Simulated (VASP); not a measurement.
Input of a VASP 6.6.1 run:

File INCAR:

```
SYSTEM = Ba
PREC = Accurate ; ENCUT = 520
EDIFF = 1E-6 ; ISMEAR = -1
SIGMA = 0.05 ; LREAL = .False.
LASPH = .True. ; NELM = 60
ALGO = Normal ; ISIF = 2
LWAVE = .False. ; LCHARG = .True.
LELF = .True. ; LVHAR = .True.
NBANDS = 11
```

Contents of KPOINTS:

```
regular mesh
0
Gamma
  13 13 13
  0 0 0
```

File POSCAR:

```
Ba
1.0
    3.0414762872      0.0000000000      0.0000000000
    0.0000000000      3.0414762872      0.0000000000
    0.0000000000      0.0000000000      3.0414762872
Ba
1
Direct
    0.0000000000      0.0000000000      0.0000000000
```

Potentials or basis: VASP PAW LDA potentials, release 64 (Ba_sv).

The run is started by

```console
$ cat potpaw_LDA.64/Ba_sv/POTCAR > POTCAR
$ mpirun -np 1 vasp_std > vasp.out
```

Predict the band gap on the k mesh.

zero (bands 5 and 6 overlap by 2.28 eV).

Estimate the pressure.

19.9 GPa.

Caveat: the cell stands under pressure; spin-orbit coupling is left out, which moves the levels of the heavy elements.

Timing: the LDA single point behind this needed 11 s of wall time on one MPI rank of Intel Xeon 8481C. The host was shared with other jobs.
